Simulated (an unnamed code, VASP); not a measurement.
**Hf: VASP beside the unnamed code**

```
Hf
1.0
     3.19670   -0.06393    0.00000
    -1.65372    2.80039    0.00000
     0.00000    0.00000    5.05780
Hf
2
Direct
  0.66667 0.33333 0.75000
  0.33333 0.66667 0.25000
```

Alike in both runs: task single point; functional PBE; k mesh 10 × 10 × 5; occupations fermi-dirac, width 0.05 eV; no spin polarisation.

```csv
,VASP,unnamed code
version,VASP 6.6.1,unnamed code
potentials or method,"VASP PAW PBE potentials, release 64 (Hf_pv)",unnamed-code PAW
plane-wave cutoff (eV),520,420
valence electrons in the cell,20,52
```

VASP gave:

| Property | Result |
| --- | --- |
| gap on the k mesh at the Fermi level (eV) | none |
| pressure (GPa) | 0.3 |
| traceless stress, the component that is largest in VASP (GPa) | 2.65 |
| rms of the force components (eV/Å) | 0.058 |

**Question.** What did the unnamed code give for the same quantities?

**Answer.** gap on the k mesh at the Fermi level (eV): none; pressure (GPa): 0.8; traceless stress, the component that is largest in VASP (GPa): 2.65; rms of the force components (eV/Å): 0.059.

Atom by atom the forces differ by 0.001 eV/Å (rms over components). A gap of «none» marks a metal or a gap that the smearing closes. The functional is the same, so the differences come from potentials, cutoffs and numerics. VASP's potentials hold 20 valence electrons a cell and the unnamed code's 52, so a difference there can come from the potentials and not from the codes.

Spin-orbit coupling is off throughout.

Time and hardware:

|  | VASP | unnamed code |
| --- | --- | --- |
| wall time | not given | 4.9 s |
| run on | 1 core | 2 threads |
| processor | Intel Xeon Platinum 8259CL (Skylake/Cascade Lake) | Intel Xeon Platinum 8259CL (Skylake/Cascade Lake) |
| launch command | `mpirun -np 1 vasp_std > vasp.out` | `dft run input.yaml --threads 2 --pin off --max-ram 5632MiB --backend cpu --events-out ev --progress --plain --runs-dir out` |

Each time is that of a single run on a host shared with other jobs, which can slow it. A time includes anything else that the run computed. The unnamed code was a development build. These times show the scale of the cost.
